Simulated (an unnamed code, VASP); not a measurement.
# LaSiO in VASP and in the unnamed code

```
La Si O
1.0
     5.01972    0.00000    0.00000
     0.00000    5.01972    0.00000
     0.00000    0.00000    4.48315
La Si O
2 2 2
Direct
  0.00000 0.00000 0.00000
  0.50000 0.50000 0.00000
  0.50000 0.00000 0.51852
  0.00000 0.50000 0.48148
  0.50000 0.00000 0.13015
  0.00000 0.50000 0.86985
```

Change from the starting cell: species swapped into the GdSiRu type (P4/nmm, No. 129).

Alike in both runs: functional PBE; k mesh 4 × 4 × 4; occupations gaussian, width 0.1 eV; no spin polarisation.

The unnamed code relaxed the structure, and its values are those at the end. VASP's run is a single point on that final structure, the one shown.

|  | VASP | unnamed code |
| --- | --- | --- |
| version | VASP 6.6.1 | unnamed code |
| potentials or method | VASP PAW PBE potentials, release 64 (La, Si, O) | scalar-relativistic, plane waves, PAW |
| plane-wave cutoff (eV) | 520 | 420 |
| valence electrons in the cell | 42 | 42 |

|  | VASP | unnamed code | unnamed code less VASP |
| --- | --- | --- | --- |
| gap on the k mesh at the Fermi level (eV) | none | none | - |
| pressure (GPa) | -0.2 | -0.1 | +0.09 |
| rms of the force components (eV/Å) | 0.024 | 0.005 | -0.0189 |

A gap of «none» marks a metal or a gap that the smearing closes.

Spin-orbit coupling is off throughout.

Cost of the runs:

|  | VASP | unnamed code |
| --- | --- | --- |
| wall time | not given | 200 s |
| run on | 1 core | 1 thread |
| processor | AMD EPYC 9R45 (Zen 5) | Intel Xeon at 2.5 GHz (Skylake/Cascade Lake) |
| launch command | `mpirun -np 1 vasp_std > vasp.out` | `dft run input.yaml --threads 1 --pin off --max-ram 2560MiB --backend cpu --events-out ev --progress --plain --runs-dir out` |

Each run was timed once on a shared host, so it is rough. The unnamed code's time covers its whole relaxation, of 17 steps. The unnamed code was a development build.
